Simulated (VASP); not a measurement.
# H5NO (P2_12_12_1) in VASP: electric field gradients with r2SCAN

Aim: the electric field gradients of H5NO with r2SCAN.

All numbers are computed with VASP 6.6.1; they aren't measurements. Logs are shortened: lines on timing, memory, paths and dates and some standing lists are left out, and cuts for length are marked.

## Step 1: The cell of the first run

It takes space group P2_12_12_1 (No. 19, orthorhombic). The conventional cell has a = 4.902 Å, b = 6.002 Å, c = 8.767 Å, α = 90.00°, β = 90.00°, γ = 90.00°. Within 1.3 Å of H (site symmetry 1) lie 1 O at 0.99 Å. Within 1.4 Å of H (site symmetry 1) lie 1 O at 1.02 Å. H (site symmetry 1) has 1 N at 1.02 Å within 1.4 Å. Within 1.4 Å of H (site symmetry 1) lie 1 N at 1.03 Å. H (site symmetry 1) has 1 N at 1.03 Å within 1.4 Å. Within 1.4 Å of N (site symmetry 1) lie 3 H at 1.02 to 1.03 Å. O (site symmetry 1) has 2 H at 0.99 to 1.02 Å within 1.3 Å.

## Step 2: Electric field gradients, r2SCAN

File POSCAR:

```
H5NO
1.0
    4.9021210000      0.0000000000      0.0000000000
    0.0000000000      6.0024470000      0.0000000000
    0.0000000000      0.0000000000      8.7670340000
H N O
20 4 4
Direct
    0.8741450000      0.7095250000      0.4961020000
    0.7424520000      0.6989930000      0.3307820000
    0.4192000000      0.4048010000      0.3712160000
    0.7420930000      0.3127130000      0.5709800000
    0.0846650000      0.4122420000      0.3668910000
    0.6258550000      0.2904750000      0.9961020000
    0.4153350000      0.5877580000      0.8668910000
    0.7579070000      0.6872870000      0.0709800000
    0.0808000000      0.5951990000      0.8712160000
    0.7575480000      0.3010070000      0.8307820000
    0.3741450000      0.7904750000      0.5038980000
    0.2424520000      0.8010070000      0.6692180000
    0.9192000000      0.0951990000      0.6287840000
    0.2420930000      0.1872870000      0.4290200000
    0.5846650000      0.0877580000      0.6331090000
    0.1258550000      0.2095250000      0.0038980000
    0.2575480000      0.1989930000      0.1692180000
    0.5808000000      0.9048010000      0.1287840000
    0.9153350000      0.9122420000      0.1331090000
    0.2579070000      0.8127130000      0.9290200000
    0.7502970000      0.8106950000      0.1517520000
    0.7497030000      0.1893050000      0.6517520000
    0.2502970000      0.6893050000      0.8482480000
    0.2497030000      0.3106950000      0.3482480000
    0.7258070000      0.6353360000      0.4387790000
    0.7741930000      0.3646640000      0.9387790000
    0.2258070000      0.8646640000      0.5612210000
    0.2741930000      0.1353360000      0.0612210000
```

File INCAR.step1:

```
SYSTEM = H5NO
PREC     = Accurate       ! precision mode
ENCUT    = 520            ! plane-wave cutoff, eV
ISMEAR   = -1             ! smearing method
SIGMA    = 0.02           ! smearing width, eV
LREAL    = Auto         
LASPH    = .TRUE.         ! aspherical terms in the spheres
NELM     = 100            ! most SCF steps
NBANDS   = 52             ! bands
GGA      = PE             ! functional
ALGO     = Normal         ! electronic algorithm
EDIFF    = 1E-4           ! SCF threshold, eV
LWAVE    = .TRUE.         ! write WAVECAR
LCHARG   = .FALSE.        ! write CHGCAR
```

File INCAR.step2:

```
SYSTEM = H5NO
PREC     = Accurate       ! precision mode
ENCUT    = 520            ! plane-wave cutoff, eV
EDIFF    = 1E-8           ! SCF threshold, eV
ISMEAR   = -1             ! smearing method
SIGMA    = 0.02           ! smearing width, eV
LREAL    = Auto         
LASPH    = .TRUE.         ! aspherical terms in the spheres
NELM     = 100            ! most SCF steps
ALGO     = Normal         ! electronic algorithm
ISIF     = 2              ! what is computed and relaxed
LWAVE    = .FALSE.        ! write WAVECAR
LCHARG   = .FALSE.        ! write CHGCAR
METAGGA  = R2SCAN         ! meta-GGA
LMIXTAU  = .TRUE.       
LEFG     = .TRUE.       
NBANDS   = 52             ! bands
ISTART   = 1
```

File KPOINTS:

```
Automatic mesh
0
G
  4 4 3
  0 0 0
```

Potentials or basis: VASP PAW PBE potentials, release 64 (H, N, O).

On the command line:

```bash
cat potpaw_PBE.64/H/POTCAR potpaw_PBE.64/N/POTCAR potpaw_PBE.64/O/POTCAR > POTCAR
cp INCAR.step1 INCAR
mpirun -np 1 vasp_std > vasp.out
cp INCAR.step2 INCAR
mpirun -np 1 vasp_std > vasp.out
```

OUTCAR:

```text
SYSTEM = H5NO
   PREC = Accurate
   ENCUT = 520
   EDIFF = 1E-8
   ISMEAR = -1
   LREAL = Auto
   LASPH = .TRUE.
   NELM = 100
   ISIF = 2
   METAGGA = R2SCAN
   ISTART = 1

 ion  position               nearest neighbor table
   1  0.874  0.710  0.496-  25 0.99
   2  0.742  0.699  0.331-  25 1.02
   3  0.419  0.405  0.371-  24 1.02
   4  0.742  0.313  0.571-  22 1.03
   5  0.085  0.412  0.367-  24 1.03
   6  0.626  0.290  0.996-  26 0.99
[... 12 lines left out ...]
  19  0.915  0.912  0.133-  21 1.03
  20  0.258  0.813  0.929-  23 1.03
  21  0.750  0.811  0.152-  18 1.02   8 1.03  19 1.03
  22  0.750  0.189  0.652-  13 1.02   4 1.03  15 1.03
  23  0.250  0.689  0.848-   9 1.02  20 1.03   7 1.03
  24  0.250  0.311  0.348-   3 1.02  14 1.03   5 1.03
  25  0.726  0.635  0.439-   1 0.99   2 1.02
  26  0.774  0.365  0.939-   6 0.99  10 1.02
  27  0.226  0.865  0.561-  11 0.99  12 1.02
  28  0.274  0.135  0.061-  16 0.99  17 1.02

  LATTYP: Found a simple orthorhombic cell.
 ALAT       =     4.9021210000
 B/A-ratio  =     1.2244591678
 C/A-ratio  =     1.7884164834

  Lattice vectors:

 A1 = (   4.9021210000,   0.0000000000,   0.0000000000)
 A2 = (   0.0000000000,   6.0024470000,   0.0000000000)
 A3 = (   0.0000000000,   0.0000000000,   8.7670340000)

Analysis of symmetry for initial positions (statically):
=====================================================================
 Subroutine PRICEL returns:
 Original cell was already a primitive cell.

 Routine SETGRP: Setting up the symmetry group for a
 simple orthorhombic supercell.

 Subroutine GETGRP returns: Found  4 space group operations
 (whereof  1 operations were pure point group operations)
 out of a pool of  8 trial point group operations.

The static configuration has the point symmetry C_1 .
 The point group associated with its full space group is D_2 .

Analysis of symmetry for dynamics (positions and initial velocities):
=====================================================================
 Subroutine PRICEL returns:
 Original cell was already a primitive cell.

 Routine SETGRP: Setting up the symmetry group for a
 simple orthorhombic supercell.

 Subroutine GETGRP returns: Found  4 space group operations
 (whereof  1 operations were pure point group operations)
 out of a pool of  8 trial point group operations.

The dynamic configuration has the point symmetry C_1 .
 The point group associated with its full space group is D_2 .

 Subroutine INISYM returns: Found  4 space group operations
 (whereof  1 operations are pure point group operations),
 and found     1 'primitive' translations

----------------------------------------------------------------------------------------

                                     Primitive cell

  volume of cell :     257.9675

  direct lattice vectors                    reciprocal lattice vectors
     4.902121000  0.000000000  0.000000000     0.203993333  0.000000000  0.000000000
     0.000000000  6.002447000  0.000000000     0.000000000  0.166598722  0.000000000
     0.000000000  0.000000000  8.767034000     0.000000000  0.000000000  0.114063662

  length of vectors
     4.902121000  6.002447000  8.767034000     0.203993333  0.166598722  0.114063662

  position of ions in fractional coordinates (direct lattice)
     0.874145000  0.709525000  0.496102000
     0.742452000  0.698993000  0.330782000
     0.419200000  0.404801000  0.371216000
     0.742093000  0.312713000  0.570980000
     0.084665000  0.412242000  0.366891000
     0.625855000  0.290475000  0.996102000
[... 20 lines left out ...]
     0.225807000  0.864664000  0.561221000
     0.274193000  0.135336000  0.061221000

  ion indices of the primitive-cell ions
   primitive index   ion index
                 1           1
[... 92 lines left out ...]
   EDIFF  = 0.1E-07   stopping-criterion for ELM
   LREAL  =      T    real-space projection
   EDIFFG = 0.1E-06   stopping-criterion for IOM
   NSW    =      0    number of steps for IOM
   IBRION =     -1    ionic relax: 0-MD 1-quasi-New 2-CG
   NFREE  =      0    steps in history (QN), initial steepest desc. (CG)
   ISIF   =      2    stress and relaxation
   ISYM   =      2    0-nonsym 1-usesym 2-fastsym
   POTIM  = 0.5000    time-step for ionic-motion
   TEBEG  =    0.0;   TEEND  =   0.0 temperature during run
   PSTRESS=    0.0 pullay stress
   NELECT =      64.0000    total number of electrons
   NUPDOWN=      -1.0000    fix difference up-down
   EMIN   =  10.00;   EMAX   =-10.00  energy-range for DOS
   EFERMI =   0.00;   METHOD = LEGACY
   ISMEAR =    -1;   SIGMA  =   0.02  broadening in eV -4-tet -1-fermi 0-gaus
   EFERMI_NEDOS =   21; number of points for ismear=-14 and -15
   IALGO  =     38    algorithm
   IMIX   =      4    mixing-type and parameters
     AMIX     =   0.40;   BMIX     =  1.00
     AMIX_MAG =   1.60;   BMIX_MAG =  1.00
  volume/ion in A,a.u.               =       9.21        62.17
  Fermi-wavevector in a.u.,A,eV,Ry     =   1.028679  1.943921 14.397415  1.058180
  Thomas-Fermi vector in A             =   2.162688
   LORBIT       =      0    0 simple, 1 ext, 2 COOP (PROOUT), +10 PAW based schemes
   METAGGA = R2SCAN    functional components
   LHFCALC =     F    Hartree Fock is set to
   AEXX    =    0.0000 exact exchange contribution
   IVDW    =     0    specifies the selected vdW correction
   LEPSILON=     F    determine dielectric tensor
   LRPA    =     F    only Hartree local field effects (RPA)
 non-spin polarized calculation
  energy-cutoff  :      520.00
  volume of cell :      257.97
 maximum number of plane-waves:      6965
   NGX = 19   NGY = 23   NGZ = 33

 number of electron      64.0000000 magnetization

 Free energy of the ion-electron system (eV)
  ---------------------------------------------------
  ext. energy  EPLUGINS =         0.00000000
  ---------------------------------------------------
  free energy    TOTEN  =      -147.54548253 eV

  energy without entropy =     -147.54548253  energy(sigma->0) =     -147.54548253

 E-fermi :  -3.1086     XC(G=0):  -7.2958

 val. band max:       -3.6669051263   @ k =   0.0000   0.2500   0.0000
 cond. band min:       1.5718229529   @ k =   0.0000   0.0000   0.0000
 fundamental gap:      5.2387280793
 Fermi energy:        -3.1085949916

 k-point     1 :       0.0000    0.0000    0.0000
  band No.  band energies     occupation
      1     -22.9361      2.00000
      2     -22.8960      2.00000
      3     -22.5152      2.00000
      4     -22.5025      2.00000
      5     -19.3735      2.00000
      6     -19.3432      2.00000
[... 835 lines left out ...]
     43       6.8168      0.00000
     44       6.8168      0.00000
 [bands above 44 left out]

------------------------ aborting loop because EDIFF is reached ----------------------------------------

  FORCE on cell =-STRESS in cart. coord.  units (eV):
  Direction    XX          YY          ZZ          XY          YZ          ZX
  --------------------------------------------------------------------------------------
  -------------------------------------------------------------------------------------
  Total       -4.6857350     -3.6952934     -3.8815553      0.0000000      0.0000000      0.0000000
  in kB      -29.1020281    -22.9506217    -24.1074520      0.0000000      0.0000000      0.0000000
  external PRESSURE =     -25.3867006 kB  Pullay stress =       0.0000000 kB

 VOLUME and BASIS-vectors are now :
 -----------------------------------------------------------------------------
  energy-cutoff  :      520.00
  volume of cell :      257.97
      direct lattice vectors                 reciprocal lattice vectors
     4.902121000  0.000000000  0.000000000     0.203993333  0.000000000  0.000000000
     0.000000000  6.002447000  0.000000000     0.000000000  0.166598722  0.000000000
     0.000000000  0.000000000  8.767034000     0.000000000  0.000000000  0.114063662

 POSITION                                       TOTAL-FORCE (eV/Angst)
 -----------------------------------------------------------------------------------
      4.28516      4.25889      4.34934        -0.328163     -0.192197     -0.352930
      3.63959      4.19567      2.89998        -0.054506     -0.020103      0.298115
      2.05497      2.42980      3.25446        -0.210448     -0.154507     -0.005606
      3.63783      1.87704      5.00580        -0.007872     -0.147034      0.190175
      0.41504      2.47446      3.21655         0.182709     -0.203743     -0.055810
      3.06802      1.74356      8.73286         0.328163      0.192197     -0.352930
[... 20 lines left out ...]
      1.10693      5.19010      4.92024         0.436134     -0.451069      0.032442
      1.34413      0.81235      0.53673        -0.436134      0.451069      0.032442
 -----------------------------------------------------------------------------------
    total drift:                                0.000000      0.000000     -0.000000

  FREE ENERGIE OF THE ION-ELECTRON SYSTEM (eV)
  ---------------------------------------------------
  free  energy   TOTEN  =      -147.5454825284 eV

  energy  without entropy=     -147.5454825284  energy(sigma->0) =     -147.54548253

 Electric field gradients (V/A^2)
---------------------------------------------------------------------
 ion       V_xx      V_yy      V_zz      V_xy      V_xz      V_yz
---------------------------------------------------------------------
   1       8.927    -7.809    -1.118    17.047    19.804    11.209
   2      -9.790    -7.117    16.906     2.381    -1.289   -10.306
   3      17.337    -0.606   -16.731    21.966     7.959     3.792
   4     -14.859     9.380     5.479    -1.193     1.252   -25.998
   5      15.352     1.955   -17.307   -23.042    -6.302     3.304
   6       8.927    -7.809    -1.118    17.047   -19.804   -11.209
[... 20 lines left out ...]
  27     -10.150   -62.264    72.414   -66.747   -67.878    -3.429
  28     -10.150   -62.264    72.414   -66.747    67.878     3.429
---------------------------------------------------------------------

 Electric field gradients after diagonalization (V/A^2)
 (convention: |V_zz| > |V_xx| > |V_yy|)
----------------------------------------------------------------------
 ion       V_xx      V_yy      V_zz     asymmetry (V_yy - V_xx)/ V_zz
----------------------------------------------------------------------
   1     -18.660   -15.534    34.194       0.091
   2     -12.280    -8.577    20.857       0.178
   3     -18.723   -14.882    33.605       0.114
   4     -18.644   -14.918    33.562       0.111
   5     -18.660   -14.959    33.619       0.110
   6     -18.660   -15.534    34.194       0.091
[... 20 lines left out ...]
  27     116.216     1.530  -117.746       0.974
  28     116.216     1.530  -117.746       0.974
----------------------------------------------------------------------

           NMR quadrupolar parameters

 Cq : quadrupolar parameter    Cq=e*Q*V_zz/h
 eta: asymmetry parameters     (V_yy - V_xx)/ V_zz
 Q  : nuclear electric quadrupole moment in mb (millibarn)
----------------------------------------------------------------------
 ion       Cq(MHz)       eta       Q (mb)
----------------------------------------------------------------------
   1       0.083       0.091       1.000
   2       0.050       0.178       1.000
   3       0.081       0.114       1.000
   4       0.081       0.111       1.000
   5       0.081       0.110       1.000
   6       0.083       0.091       1.000
[... 20 lines left out ...]
  27      -0.285       0.974       1.000
  28      -0.285       0.974       1.000
----------------------------------------------------------------------
```

Wall time 11 min (1 thread of Intel Xeon Platinum 8488C (Sapphire Rapids), shared host); peak memory 0.45 GiB.

What came out:

- Free energy: -147.5455 eV
- Pressure: -2.5 GPa
- Largest force: 0.628 eV/Å
- Band gap on the k mesh: 5.24 eV (least direct gap 5.26 eV)
- Largest electric field gradient by atom: H +34.2, +20.9, +33.6 (each value once); N -67.5; O -117.7 V/Å²

Forces on the atoms (eV/Å):
```
H   -0.328 -0.192 -0.353
H   -0.055 -0.020  0.298
H   -0.210 -0.155 -0.006
H   -0.008 -0.147  0.190
H    0.183 -0.204 -0.056
H    0.328  0.192 -0.353
H   -0.183  0.204 -0.056
H    0.008  0.147  0.190
H    0.210  0.155 -0.006
H    0.055  0.020  0.298
H   -0.328  0.192  0.353
H   -0.055  0.020 -0.298
H   -0.210  0.155  0.006
H   -0.008  0.147 -0.190
H    0.183  0.204  0.056
H    0.328 -0.192  0.353
H    0.055 -0.020 -0.298
H    0.210 -0.155  0.006
H   -0.183 -0.204  0.056
H    0.008 -0.147 -0.190
N    0.017  0.056 -0.213
N   -0.017 -0.056 -0.213
N    0.017 -0.056  0.213
N   -0.017  0.056  0.213
O    0.436  0.451 -0.032
O   -0.436 -0.451 -0.032
O    0.436 -0.451  0.032
O   -0.436  0.451  0.032
```

Electric field gradients, principal values (V/Å²):
```csv
atom,least,middle,greatest (by size)
1 H,-15.534,-18.660,34.194
2 H,-8.577,-12.280,20.857
3 H,-14.882,-18.723,33.605
4 H,-14.918,-18.644,33.562
5 H,-14.959,-18.660,33.619
6 H,-15.534,-18.660,34.194
7 H,-14.959,-18.660,33.619
8 H,-14.918,-18.644,33.562
9 H,-14.882,-18.723,33.605
10 H,-8.577,-12.280,20.857
11 H,-15.534,-18.660,34.194
12 H,-8.577,-12.280,20.857
13 H,-14.882,-18.723,33.605
14 H,-14.918,-18.644,33.562
15 H,-14.959,-18.660,33.619
16 H,-15.534,-18.660,34.194
17 H,-8.577,-12.280,20.857
18 H,-14.882,-18.723,33.605
19 H,-14.959,-18.660,33.619
20 H,-14.918,-18.644,33.562
21 N,32.812,34.732,-67.545
22 N,32.812,34.732,-67.545
23 N,32.812,34.732,-67.545
24 N,32.812,34.732,-67.545
25 O,1.530,116.216,-117.746
26 O,1.530,116.216,-117.746
27 O,1.530,116.216,-117.746
28 O,1.530,116.216,-117.746
```

Caveat: without QUAD_EFG the Cq values of the log hold for a quadrupole moment of 1 mb, not for the nuclei; the PAW data sets were made with another functional, which shifts forces and pressure a little.
